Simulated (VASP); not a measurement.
# Tl (I4/mmm) in VASP: further runs

Runs on Tl. Level: r2SCAN. Tasks: single point.

Everything below comes from runs of VASP 6.6.1. Logs are shortened: lines on timing, memory, paths and dates and some standing lists are left out, and cuts for length are marked.

## Step 1: The cell of the first run

The structure is tetragonal, space group I4/mmm (No. 139). Conventional cell: a = 3.857 Å, b = 3.857 Å, c = 3.951 Å, α = 90.00°, β = 90.00°, γ = 90.00°. Tl (site symmetry 4/mmm) has 14 Tl at 3.37 to 3.95 Å within 4.4 Å.

## Step 2: Single point, r2SCAN (biaxial strain in the a-b plane: -1.5 %)

File POSCAR:

```
Tl
1.0
    3.8573975284      0.0000000000      0.0000000000
    0.0000000000      3.8573975284      0.0000000000
    0.0000000000      0.0000000000      3.9513848793
Tl
2
Direct
    0.0000000000      0.0000000000      0.0000000000
    0.5000000000      0.5000000000      0.5000000000
```

File INCAR.step1:

```
PREC     = Accurate       # precision mode
ENCUT    = 520            # plane-wave cutoff, eV
ISMEAR   = 0              # smearing method
SIGMA    = 0.1            # smearing width, eV
LREAL    = F              # projectors in reciprocal space
LASPH    = T              # aspherical terms in the spheres
NELM     = 100            # most SCF steps
NBANDS   = 20             # bands
GGA      = PE             # functional
ALGO     = Normal         # electronic algorithm
EDIFF    = 1E-4           # SCF threshold, eV
LWAVE    = T              # write WAVECAR
LCHARG   = F              # write CHGCAR
```

File INCAR.step2:

```
PREC     = Accurate       # precision mode
ENCUT    = 520            # plane-wave cutoff, eV
EDIFF    = 1E-7           # SCF threshold, eV
ISMEAR   = 0              # smearing method
SIGMA    = 0.1            # smearing width, eV
LREAL    = F              # projectors in reciprocal space
LASPH    = T              # aspherical terms in the spheres
NELM     = 100            # most SCF steps
ALGO     = Normal         # electronic algorithm
ISIF     = 2              # what is computed and relaxed
LWAVE    = F              # write WAVECAR
LCHARG   = T              # write CHGCAR
METAGGA  = R2SCAN         # meta-GGA
LMIXTAU  = T            
LELF     = T              # ELF
LVHAR    = T            
NBANDS   = 20             # bands
ISTART   = 1
```

File KPOINTS:

```
Automatic mesh
0
Gamma
  14 14 14
```

Potentials or basis: VASP PAW PBE potentials, release 64 (Tl_d).

Started as:

```sh
cat potpaw_PBE.64/Tl_d/POTCAR > POTCAR
cp INCAR.step1 INCAR
mpirun -np 1 vasp_std > vasp.out
cp INCAR.step2 INCAR
mpirun -np 1 vasp_std > vasp.out
```

OUTCAR:

```text
PREC = Accurate
   ENCUT = 520
   EDIFF = 1E-7
   ISMEAR = 0
   LREAL = F
   LASPH = T
   NELM = 100
   ISIF = 2
   METAGGA = R2SCAN
   ISTART = 1

 ion  position               nearest neighbor table
   1  0.000  0.000  0.000-   2 3.37   2 3.37   2 3.37   2 3.37   2 3.37   2 3.37   2 3.37   2 3.37

   2  0.500  0.500  0.500-   1 3.37   1 3.37   1 3.37   1 3.37   1 3.37   1 3.37   1 3.37   1 3.37

  LATTYP: Found a simple tetragonal cell.
 ALAT       =     3.8573975284
 C/A-ratio  =     1.0243654822

  Lattice vectors:

 A1 = (   3.8573975284,   0.0000000000,   0.0000000000)
 A2 = (   0.0000000000,   3.8573975284,   0.0000000000)
 A3 = (   0.0000000000,   0.0000000000,   3.9513848793)

Analysis of symmetry for initial positions (statically):
=====================================================================
 Subroutine PRICEL returns following result:

  LATTYP: Found a body centered tetragonal cell.
 ALAT       =     3.8573975284
 C/A-ratio  =     1.0243654822

  Lattice vectors:

 A1 = (  -1.9286987642,  -1.9286987642,  -1.9756924396)
 A2 = (   1.9286987642,   1.9286987642,  -1.9756924397)
 A3 = (   1.9286987642,  -1.9286987642,   1.9756924396)

   2 primitive cells build up your supercell.

 Routine SETGRP: Setting up the symmetry group for a
 simple tetragonal supercell.

 Subroutine GETGRP returns: Found 16 space group operations
 (whereof 16 operations were pure point group operations)
 out of a pool of 16 trial point group operations.

The static configuration has the point symmetry D_4h.

Analysis of symmetry for dynamics (positions and initial velocities):
=====================================================================
 Subroutine PRICEL returns following result:

  LATTYP: Found a body centered tetragonal cell.
 ALAT       =     3.8573975284
 C/A-ratio  =     1.0243654822

  Lattice vectors:

 A1 = (  -1.9286987642,  -1.9286987642,  -1.9756924396)
 A2 = (   1.9286987642,   1.9286987642,  -1.9756924397)
 A3 = (   1.9286987642,  -1.9286987642,   1.9756924396)

   2 primitive cells build up your supercell.

 Routine SETGRP: Setting up the symmetry group for a
 simple tetragonal supercell.

 Subroutine GETGRP returns: Found 16 space group operations
 (whereof 16 operations were pure point group operations)
 out of a pool of 16 trial point group operations.

The dynamic configuration has the point symmetry D_4h.

 Subroutine INISYM returns: Found 16 space group operations
 (whereof 16 operations are pure point group operations),
 and found     2 'primitive' translations

----------------------------------------------------------------------------------------

                                     Primitive cell

  volume of cell :      29.3973

  direct lattice vectors                    reciprocal lattice vectors
    -1.928698764 -1.928698764 -1.975692440    -0.000000000 -0.259242143 -0.253075828
     1.928698764  1.928698764 -1.975692440     0.259242143  0.000000000 -0.253075828
     1.928698764 -1.928698764  1.975692440     0.259242143 -0.259242143  0.000000000

  length of vectors
     3.367954641  3.367954641  3.367954641     0.362289750  0.362289750  0.366623754

  position of ions in fractional coordinates (direct lattice)
     0.000000000  0.000000000  0.000000000

  ion indices of the primitive-cell ions
   primitive index   ion index
                 1           1

----------------------------------------------------------------------------------------

 KPOINTS: Automatic mesh

Automatic generation of k-mesh.
 Grid dimensions read from file:
 generate k-points for:   14   14   14

 Generating k-lattice:

  Cartesian coordinates                     Fractional coordinates (reciprocal lattice)
     0.018517296  0.000000000  0.000000000     0.071428571  0.000000000  0.000000000
     0.000000000  0.018517296  0.000000000     0.000000000  0.071428571  0.000000000
     0.000000000  0.000000000  0.018076845     0.000000000  0.000000000  0.071428571

  Length of vectors
     0.018517296  0.018517296  0.018076845

  Shift w.r.t. Gamma in fractional coordinates (k-lattice)
     0.000000000  0.000000000  0.000000000

 Subroutine IBZKPT returns following result:
 ===========================================

 Found    288 irreducible k-points:

 Following reciprocal coordinates:
            Coordinates               Weight
  0.000000  0.000000  0.000000      1.000000
  0.071429  0.000000  0.000000      4.000000
  0.142857  0.000000  0.000000      4.000000
  0.214286  0.000000  0.000000      4.000000
  0.285714  0.000000  0.000000      4.000000
  0.357143  0.000000  0.000000      4.000000
[... 16 lines left out ...]
  0.285714  0.214286  0.000000      8.000000
  0.357143  0.214286  0.000000      8.000000
 [... further k-points ...]
   k-points           NKPTS =    288   k-points in BZ     NKDIM =    288   number of bands    NBANDS=     20
   number of dos      NEDOS =    301   number of ions     NIONS =      2
   total plane-waves  NPLWV =  27000
   dimension x,y,z NGX =    30 NGY =   30 NGZ =   30
   dimension x,y,z NGXF=    60 NGYF=   60 NGZF=   60
   ions per type =               2
   NGX,Y,Z   is equivalent  to a cutoff of  12.93, 12.93, 12.62 a.u.
   NGXF,Y,Z  is equivalent  to a cutoff of  25.86, 25.86, 25.24 a.u.
 SYSTEM =  unknown system
   PREC   = accura    normal or accurate (medium, high low for compatibility)
   ISTART =      1    job   : 0-new  1-cont  2-samecut
   ICHARG =      0    charge: 1-file 2-atom 10-const
   ISPIN  =      1    spin polarized calculation?
   LNONCOLLINEAR =      F non collinear calculations
   LSORBIT =      F    spin-orbit coupling
   LASPH  =      T    aspherical Exc in radial PAW
   ENCUT  =  520.0 eV  38.22 Ry    6.18 a.u.   7.17  7.17  7.35*2*pi/ulx,y,z
   NELM   =    100;   NELMIN=  2; NELMDL=  0     # of ELM steps
   EDIFF  = 0.1E-06   stopping-criterion for ELM
   LREAL  =      F    real-space projection
   EDIFFG = 0.1E-05   stopping-criterion for IOM
   NSW    =      0    number of steps for IOM
   IBRION =     -1    ionic relax: 0-MD 1-quasi-New 2-CG
   NFREE  =      0    steps in history (QN), initial steepest desc. (CG)
   ISIF   =      2    stress and relaxation
   ISYM   =      2    0-nonsym 1-usesym 2-fastsym
   POTIM  = 0.5000    time-step for ionic-motion
   TEBEG  =    0.0;   TEEND  =   0.0 temperature during run
   PSTRESS=    0.0 pullay stress
   NELECT =      26.0000    total number of electrons
   NUPDOWN=      -1.0000    fix difference up-down
   EMIN   =  10.00;   EMAX   =-10.00  energy-range for DOS
   EFERMI =   0.00;   METHOD = LEGACY
   ISMEAR =     0;   SIGMA  =   0.10  broadening in eV -4-tet -1-fermi 0-gaus
   EFERMI_NEDOS =   21; number of points for ismear=-14 and -15
   IALGO  =     38    algorithm
   IMIX   =      4    mixing-type and parameters
     AMIX     =   0.40;   BMIX     =  1.00
     AMIX_MAG =   1.60;   BMIX_MAG =  1.00
  volume/ion in A,a.u.               =      29.40       198.38
  Fermi-wavevector in a.u.,A,eV,Ry     =   1.247249  2.356959 21.165639  1.555631
  Thomas-Fermi vector in A             =   2.381390
   LORBIT       =      0    0 simple, 1 ext, 2 COOP (PROOUT), +10 PAW based schemes
   METAGGA = R2SCAN    functional components
   LHFCALC =     F    Hartree Fock is set to
   AEXX    =    0.0000 exact exchange contribution
   IVDW    =     0    specifies the selected vdW correction
   LEPSILON=     F    determine dielectric tensor
   LRPA    =     F    only Hartree local field effects (RPA)
 non-spin polarized calculation
 Gauss-broadening in eV      SIGMA  =   0.10
  energy-cutoff  :      520.00
  volume of cell :       58.79
 maximum number of plane-waves:      1608
 NGX is ok and might be reduce to    30

 number of electron      25.9999995 magnetization

 Free energy of the ion-electron system (eV)
  ---------------------------------------------------
  ext. energy  EPLUGINS =         0.00000000
  ---------------------------------------------------
  free energy    TOTEN  =      -106.34715985 eV

  energy without entropy =     -106.34306924  energy(sigma->0) =     -106.34511454

 E-fermi :   6.3268     XC(G=0): -10.6717

 val. band max:        6.3245809751   @ k =   0.2143   0.1429   0.1429
 cond. band min:       6.3305317448   @ k =   0.1429   0.0000   0.2143
 fundamental gap:      0.0059507697
 Fermi energy:         6.3267684005

 k-point     1 :       0.0000    0.0000    0.0000
  band No.  band energies     occupation
      1      -6.1474      2.00000
      2      -6.1418      2.00000
      3      -5.9651      2.00000
      4      -5.9651      2.00000
      5      -5.9349      2.00000
      6      -5.5513      2.00000
[... 12 lines left out ...]
     19      17.1450      0.00000
     20      17.1450      0.00000

 k-point     2 :       0.0714    0.0000    0.0000
  band No.  band energies     occupation
      1      -6.1364      2.00000
      2      -6.1294      2.00000
      3      -5.9613      2.00000
      4      -5.9572      2.00000
      5      -5.9316      2.00000
      6      -5.5518      2.00000
[... 12 lines left out ...]
     19      16.7275      0.00000
     20      16.9507      0.00000

 k-point     3 :       0.1429    0.0000    0.0000
  band No.  band energies     occupation
      1      -6.1123      2.00000
      2      -6.0860      2.00000
      3      -5.9498      2.00000
      4      -5.9338      2.00000
      5      -5.9210      2.00000
      6      -5.5644      2.00000
[... 12 lines left out ...]
     19      16.0399      0.00000
     20      16.3509      0.00000

 k-point     4 :       0.2143    0.0000    0.0000
  band No.  band energies     occupation
      1      -6.0747      2.00000
      2      -6.0180      2.00000
      3      -5.9296      2.00000
      4      -5.9023      2.00000
      5      -5.8960      2.00000
      6      -5.5970      2.00000
[... 429 lines left out ...]
 k-point    23 :       0.2857    0.2143    0.0000
  band No.  band energies     occupation
      1      -6.0502      2.00000
      2      -5.9805      2.00000
      3      -5.9452      2.00000
      4      -5.8566      2.00000
      5      -5.7600      2.00000
      6      -5.6269      2.00000
[... 12 lines left out ...]
     19      16.2142      0.00000
     20      17.3304      0.00000

 k-point    24 :       0.3571    0.2143    0.0000
  band No.  band energies     occupation
      1      -6.0449      2.00000
      2      -5.9589      2.00000
      3      -5.9505      2.00000
      4      -5.8454      2.00000
      5      -5.7817      2.00000
      6      -5.6158      2.00000
[... 12 lines left out ...]
     19      16.6677      0.00000
     20      17.5478      0.00000

 [... further k-points ...]

------------------------ aborting loop because EDIFF is reached ----------------------------------------

  FORCE on cell =-STRESS in cart. coord.  units (eV):
  Direction    XX          YY          ZZ          XY          YZ          ZX
  --------------------------------------------------------------------------------------
  -------------------------------------------------------------------------------------
  Total        0.2563806      0.2563806      0.2280783      0.0000000      0.0000000     -0.0000000
  in kB        6.9864657      6.9864657      6.2152198      0.0000000      0.0000000     -0.0000000
  external PRESSURE =       6.7293838 kB  Pullay stress =       0.0000000 kB

 VOLUME and BASIS-vectors are now :
 -----------------------------------------------------------------------------
  energy-cutoff  :      520.00
  volume of cell :       58.79
      direct lattice vectors                 reciprocal lattice vectors
     3.857397528  0.000000000  0.000000000     0.259242143  0.000000000  0.000000000
     0.000000000  3.857397528  0.000000000     0.000000000  0.259242143  0.000000000
     0.000000000  0.000000000  3.951384879     0.000000000  0.000000000  0.253075828

 POSITION                                       TOTAL-FORCE (eV/Angst)
 -----------------------------------------------------------------------------------
      0.00000      0.00000      0.00000         0.000000      0.000000      0.000000
      1.92870      1.92870      1.97569        -0.000000     -0.000000      0.000000
 -----------------------------------------------------------------------------------
    total drift:                                0.000000      0.000000      0.000000

  FREE ENERGIE OF THE ION-ELECTRON SYSTEM (eV)
  ---------------------------------------------------
  free  energy   TOTEN  =      -106.3471598455 eV

  energy  without entropy=     -106.3430692374  energy(sigma->0) =     -106.34511454
```

It took 28 min on 1 thread of Intel Xeon 8259CL, shared host; peak memory 0.37 GiB.

What came out:

```yaml
Free_energy: -106.3472 eV
Pressure: 0.7 GPa
Band_gap_on_the_k_mesh: zero (bands 13 and 14 overlap by 6.69 eV)
```

Caveat: the cell differs from its parent crystal (biaxial strain in the a-b plane: -1.5 %); the PAW data sets were made with another functional, which shifts forces and pressure a little; spin-orbit coupling is left out, which moves the levels of the heavy elements.

## Step 3: Single point, r2SCAN (biaxial strain in the a-b plane: +1.5 %, then relaxed in part)

File POSCAR:

```
Tl
1.0
    3.9748817170      0.0000000000      0.0000000000
    0.0000000000      3.9748817170      0.0000000000
    0.0000000000      0.0000000000      3.8047631945
Tl
2
Direct
    0.0000000000      0.0000000000      0.0000000000
    0.5000000000      0.5000000000      0.5000000000
```

File INCAR.step1:

```
PREC = Accurate ; ENCUT = 520
ISMEAR = 0 ; SIGMA = 0.1
LREAL = False ; LASPH = True
NELM = 60 ; NBANDS = 20
GGA = PE ; ALGO = Normal
EDIFF = 1E-4 ; LWAVE = True
LCHARG = False
```

File INCAR.step2:

```
PREC = Accurate ; ENCUT = 520
EDIFF = 1E-7 ; ISMEAR = 0
SIGMA = 0.1 ; LREAL = False
LASPH = True ; NELM = 60
ALGO = Normal ; ISIF = 2
LWAVE = False ; LCHARG = False
METAGGA = R2SCAN ; LMIXTAU = True
NBANDS = 20 ; ISTART = 1
```

KPOINTS is that of step 2.

Potentials or basis: VASP PAW PBE potentials, release 64 (Tl_d).

Started as:

```sh
cat potpaw_PBE.64/Tl_d/POTCAR > POTCAR
cp INCAR.step1 INCAR
mpirun -np 1 vasp_std > vasp.out
cp INCAR.step2 INCAR
mpirun -np 1 vasp_std > vasp.out
```

It took 14 min on 1 thread of Intel Xeon Platinum 8259CL at 2.50GHz (Skylake/Cascade Lake), shared host; peak memory 0.37 GiB.

It converged, with:

| Item | Value |
| --- | --- |
| Free energy | -106.3501 eV |
| Pressure | -0.1 GPa |
| Band gap on the k mesh | zero (bands 13 and 14 overlap by 6.48 eV) |

Stress tensor (GPa, compression positive):
```
-0.14  0.00  0.00
 0.00 -0.14  0.00
 0.00  0.00 -0.02
```

Levels at points of the mesh, in eV from the Fermi level:
| k point | band 11 | band 12 | band 13 | band 14 | band 15 | band 16 |
| --- | --- | --- | --- | --- | --- | --- |
| (0.00, 0.00, 0.00) | -10.18 | -2.11 | 1.14 | 1.14 | 1.99 | 6.48 |
| (0.50, 0.00, 0.00) | -7.44 | -7.44 | 3.75 | 3.75 | 4.48 | 4.48 |
| (0.50, 0.50, 0.00) | -5.55 | -5.55 | -2.73 | -2.73 | 6.12 | 6.12 |
| (0.00, 0.00, 0.50) | -7.17 | -7.17 | 3.32 | 3.32 | 4.72 | 4.72 |
| (0.50, 0.00, 0.50) | -5.28 | -5.28 | -2.60 | -2.60 | 5.53 | 5.53 |
| (0.50, 0.50, 0.50) | -4.60 | -4.60 | 0.61 | 0.61 | 0.87 | 0.87 |

Caveat: the cell differs from its parent crystal (biaxial strain in the a-b plane: +1.5 %, then relaxed in part); the PAW data sets were made with another functional, which shifts forces and pressure a little; spin-orbit coupling is left out, which moves the levels of the heavy elements.

The gap in the log of VASP goes by the Fermi energy; the results here count the filled bands.